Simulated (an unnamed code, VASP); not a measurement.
## Two plane-wave programs on Zr2Si2C

```
CELL_PARAMETERS angstrom
3.51566 0.00000 0.00000
-1.75783 3.04465 0.00000
0.00000 0.00000 14.84401
ATOMIC_POSITIONS crystal
Zr 0.33333 0.66667 0.41639
Zr 0.33333 0.66667 0.91639
Zr 0.66667 0.33333 0.08361
Zr 0.66667 0.33333 0.58361
Si 0.33333 0.66667 0.21234
Si 0.33333 0.66667 0.71234
Si 0.66667 0.33333 0.28766
Si 0.66667 0.33333 0.78766
C 0.00000 0.00000 0.50000
C 0.00000 0.00000 0.00000
```

Alike in both runs: task single point; functional PBE; k mesh 6 × 6 × 2; occupations gaussian, width 0.2 eV; no spin polarisation.

|  | VASP | unnamed code |
| --- | --- | --- |
| version | VASP 6.6.1 | unnamed code |
| potentials or method | VASP PAW PBE potentials, release 64 (Zr_sv, Si, C) | scalar-relativistic, plane waves, PAW |
| plane-wave cutoff (eV) | 520 | 420 |
| valence electrons in the cell | 72 | 72 |

|  | VASP | unnamed code | unnamed code less VASP |
| --- | --- | --- | --- |
| gap on the k mesh at the Fermi level (eV) | none | none | - |
| pressure (GPa) | 0.1 | 0.1 | -0.05 |
| traceless stress, the component that is largest in VASP (GPa) | -0.55 | -0.55 | -0.001 |
| rms of the force components (eV/Å) | 0.011 | 0.004 | -0.0065 |

Atom by atom the forces differ by 0.007 eV/Å (rms over components). A gap of «none» marks a metal or a gap that the smearing closes.

Time and hardware:

|  | VASP | unnamed code |
| --- | --- | --- |
| wall time | not given | 2.2 s |
| run on | 1 core | 1 thread |
| processor | virtual AMD Turin | AMD EPYC 9R45 (Zen 5) |
| launch command | `mpirun -np 1 vasp_std > vasp.out` | `dft run input.yaml --threads 1 --pin off --max-ram 2560MiB --backend cpu --events-out ev --progress --plain --runs-dir out` |

Each time is that of a single run on a host shared with other jobs, which can slow it. A time includes anything else that the run computed. The unnamed code was a development build.
